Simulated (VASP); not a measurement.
Set up this calculation in VASP 6.6.1, as the native input.

- Task: single point
- Functional: PBE
- Potentials or basis: VASP PAW PBE potentials, release 64 (Ti_sv, B)
- Cutoff: 500 eV
- k mesh: 10 × 10 × 10
- Occupations: gaussian, width 0.1 eV
- Spin: no spin polarisation
- Dipole correction: no
- Further INCAR settings: ALGO = Normal; EDIFF = 1e-06; NBANDS = 20

The structure of TiB4 lies in POSCAR:

```
TiB4
1.0
    4.2000507205      0.0000000000      0.0000000000
    0.0000000000      4.2000507205      0.0000000000
    0.0000000000      0.0000000000      4.2000507205
Ti B
1 4
Direct
    0.0000000000      0.0000000000      0.0000000000
    0.5000000000      0.0000000000      0.0000000000
    0.0000000000      0.5000000000      0.0000000000
    0.0000000000      0.0000000000      0.5000000000
    0.5000000000      0.5000000000      0.5000000000
```

The cell was generated, and may not be a known phase.

These files were run (other wordings do the same):

INCAR

```
SYSTEM = TiB4
  PREC = Accurate
  ENCUT = 500
  EDIFF = 1E-6
  ISMEAR = 0
  SIGMA = 0.1
  LREAL = .False.
  LASPH = .True.
  NELM = 120
  ALGO = Normal
  ISIF = 2
  LWAVE = .False.
  LCHARG = .False.
  GGA = PE
  NBANDS = 20
  GGA_COMPAT = .False.
```

KPOINTS

```
regular mesh
0
Gamma
  10 10 10
  0 0 0
```

Potentials or basis: VASP PAW PBE potentials, release 64 (Ti_sv, B).

Run with:

```bash
$ cat potpaw_PBE.64/Ti_sv/POTCAR potpaw_PBE.64/B/POTCAR > POTCAR
$ mpirun -np 1 vasp_std > vasp.out
```

Results of the run:

```
Pressure               : -0.2 GPa
Band gap on the k mesh : zero (bands 12 and 13 overlap by 3.22 eV)
```

Wall time 75 s on 1 thread of Intel(R) Xeon(R) Processor (Emerald Rapids) (shared host), peak memory 0.22 GiB.
